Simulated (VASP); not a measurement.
Wanted: the native input for a VASP 6.6.1 run.

| Item | Value |
| --- | --- |
| Task | single point |
| Functional | LDA |
| Potentials or basis | VASP PAW LDA potentials, release 64 (Ti_sv, N) |
| Cutoff | 600 eV |
| k mesh | 18 × 18 × 18 |
| Occupations | gaussian, width 0.1 eV |
| Spin | no spin polarisation |
| Dipole correction | no |
| Further INCAR settings | ALGO = Normal; EDIFF = 1e-06; NBANDS = 16 |

The structure of TiN lies in POSCAR:

```
TiN
1.0
    0.0000000000      2.0858878538      2.0858878538
    2.0858878538      0.0000000000      2.0858878538
    2.0858878538      2.0858878538      0.0000000000
Ti N
1 1
Direct
    0.0000000000      0.0000000000      0.0000000000
    0.5000000000      0.5000000000      0.5000000000
```

One way to write it, as run:

INCAR

```
SYSTEM = TiN
PREC     = Accurate       ! precision mode
ENCUT    = 600            ! plane-wave cutoff, eV
EDIFF    = 1E-6           ! SCF threshold, eV
ISMEAR   = 0              ! smearing method
SIGMA    = 0.1            ! smearing width, eV
LREAL    = .False.        ! projectors in reciprocal space
LASPH    = .True.         ! aspherical terms in the spheres
NELM     = 120            ! most SCF steps
ALGO     = Normal         ! electronic algorithm
ISIF     = 2              ! what is computed and relaxed
LWAVE    = .False.        ! write WAVECAR
LCHARG   = .False.        ! write CHGCAR
GGA      = CA             ! functional
NBANDS   = 16             ! bands
GGA_COMPAT= .False.
```

KPOINTS

```
Automatic mesh
0
Gamma
  18 18 18
  0 0 0
```

Potentials or basis: VASP PAW LDA potentials, release 64 (Ti_sv, N).

Run with:

```sh
$ cat potpaw_LDA.64/Ti_sv/POTCAR potpaw_LDA.64/N/POTCAR > POTCAR
$ mpirun -np 1 vasp_std > vasp.out
```

It gave:

The pressure is 1.0 GPa and the band gap on the k mesh is zero (an odd number of electrons rules out a gap without spin polarisation).

Caveat: an odd number of electrons without spin polarisation forces a metal; a magnetic or distorted state may lie lower.

Wall time 41 s on 1 thread of Intel Xeon 8481C, on a shared host, peak memory 0.18 GiB.
